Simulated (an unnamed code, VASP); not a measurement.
# BN: VASP beside the unnamed code

```
B N
1.0
     0.00000    1.81300    1.81300
     1.81300    0.00000    1.81300
     1.81300    1.81300    0.00000
B N
1 1
Direct
  0.00000 0.00000 0.00000
  0.25000 0.25000 0.25000
```

Alike in both runs: task relaxation of cell and atoms; functional LDA; k mesh 10 × 10 × 10; occupations gaussian, width 0.1 eV; no spin polarisation.

```csv
,VASP,unnamed code
version,VASP 6.6.1,unnamed code
potentials or method,"VASP PAW LDA potentials, release 64 (B, N)","scalar-relativistic, plane waves, PAW"
plane-wave cutoff (eV),600,420
valence electrons in the cell,8,8
```

The unnamed code gave:

| Item | Value |
| --- | --- |
| gap on the k mesh at the Fermi level, each at its own relaxed structure (eV) | 4.39 |
| relaxed volume (Å³/atom) | 5.73 |
| relaxed length of the cell vector where the two differ most in proportion (Å) | 2.531 |

Q: What did VASP give for the same quantities?

A: gap on the k mesh at the Fermi level, each at its own relaxed structure (eV): 4.38; relaxed volume (Å³/atom): 5.75; relaxed length of the cell vector where the two differ most in proportion (Å): 2.533.

The unnamed code warns that its potentials were made for another functional, while VASP's fit it. LDA's correlation is that of Perdew and Zunger in VASP and of Perdew and Wang (1992) in the unnamed code.

Cost of the runs:

- unnamed code: 1.4 s of wall time on 2 threads of an Intel Xeon 6975P-C (Granite Rapids), started by `dft run input.yaml --threads 2 --pin off --max-ram 5120MiB --backend cpu --events-out ev --progress --plain --runs-dir out`.

Each run was timed once on a host shared with other jobs, which can slow it. The unnamed code's time covers its whole relaxation, of 4 steps. The unnamed code was a development build.
